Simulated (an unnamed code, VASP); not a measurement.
## One calculation of AlNi, two programs

File INCAR:

```
  PREC = Accurate
  ENCUT = 520
  EDIFF = 1E-6
  ISMEAR = 0
  SIGMA = 0.15
  LREAL = F
  LASPH = T
  NELM = 60
  ALGO = Fast
  ISIF = 2
  LWAVE = F
  LCHARG = F
  GGA = PS
  NBANDS = 36
  KPAR = 4
```

Contents of KPOINTS:

```
regular mesh
0
Gamma
  16 16 16
```

POSCAR

```
AlNi
1.0
    4.0426561744      0.0000000000     -2.8694088111
   -4.0426561744      0.0000000000     -2.8694088111
    0.0000000000      4.0426995768      2.8694088111
Al Ni
4 4
Direct
    0.0000000000      0.5000000000      0.5000000000
    0.5000000000      0.5000000000      0.0000000000
    0.0000000000      1.0000000000      0.0000000000
    0.5000000000      1.0000000000      0.5000000000
    0.0261377883      0.0261377883      0.5000000000
    0.5000000000      0.0000000000      0.0000000000
    0.0000000000      0.5000000000      0.0000000000
    0.5000000000      0.5000000000      0.5000000000
```

Input for the unnamed code:

```yaml
crystal:
  lattice:
    - [4.0426561744, 0.0, -2.8694088111]
    - [-4.0426561744, 0.0, -2.8694088111]
    - [0.0, 4.0426995768, 2.8694088111]
  atoms:
    - { symbol: Al, position: [0.0, 0.5, 0.5] }
    - { symbol: Al, position: [0.5, 0.5, 0.0] }
    - { symbol: Al, position: [0.0, 1.0, 0.0] }
    - { symbol: Al, position: [0.5, 1.0, 0.5] }
    - { symbol: Ni, position: [0.0261377883, 0.0261377883, 0.5] }
    - { symbol: Ni, position: [0.5, 0.0, 0.0] }
    - { symbol: Ni, position: [0.0, 0.5, 0.0] }
    - { symbol: Ni, position: [0.5, 0.5, 0.5] }
basis:
  ecutwfc: 420
kpoints:
  mp_grid: { grid: [16, 16, 16] }
hamiltonian:
  xc: pbesol
scf:
  occupations: { method: gaussian, width: 0.15 }
output:
  forces: true
  stress: true
  eigenvalues: true
```

Alike in both runs: task single point; functional PBEsol; k mesh 16 × 16 × 16; occupations gaussian, width 0.15 eV; no spin polarisation.

|  | VASP | unnamed code |
| --- | --- | --- |
| version | VASP 6.6.1 | unnamed code |
| potentials or method | VASP PAW PBE potentials, release 64 (Al, Ni) | scalar-relativistic, plane waves, PAW |
| plane-wave cutoff (eV) | 520 | 420 |
| valence electrons in the cell | 52 | 84 |

|  | VASP | unnamed code | unnamed code less VASP |
| --- | --- | --- | --- |
| gap on the k mesh at the Fermi level (eV) | none | none | - |
| pressure (GPa) | 0.5 | 0.5 | +0.03 |
| traceless stress, the component that is largest in VASP (GPa) | -0.09 | -0.08 | +0.013 |
| rms of the force components (eV/Å) | 0.284 | 0.283 | -0.0012 |

VASP's potentials were made for PBE, not for PBEsol. Atom by atom the forces differ by 0.001 eV/Å (rms over components). A gap of «none» marks a metal or a gap that the smearing closes. VASP's potentials hold 52 valence electrons a cell and the unnamed code's 84, so a difference there can come from the potentials and not from the codes. The unnamed code's warnings: near symmetry operations not taken.

How long it took:

|  | unnamed code | VASP |
| --- | --- | --- |
| wall time | 123 s | not given |
| run on | 1 thread | 4 cores (one MPI rank each) |
| processor | Intel Xeon 6975P-C (Granite Rapids) | virtual AMD Turin |
| launch command | `dft run input.yaml --threads 1 --pin off --max-ram 2560MiB --backend cpu --events-out ev --progress --plain --runs-dir out` | `mpirun -np 4 vasp_std > vasp.out` |

Each run was timed once on a shared host, so it is rough. A run may also have computed things that aren't shown. The unnamed code was a development build.
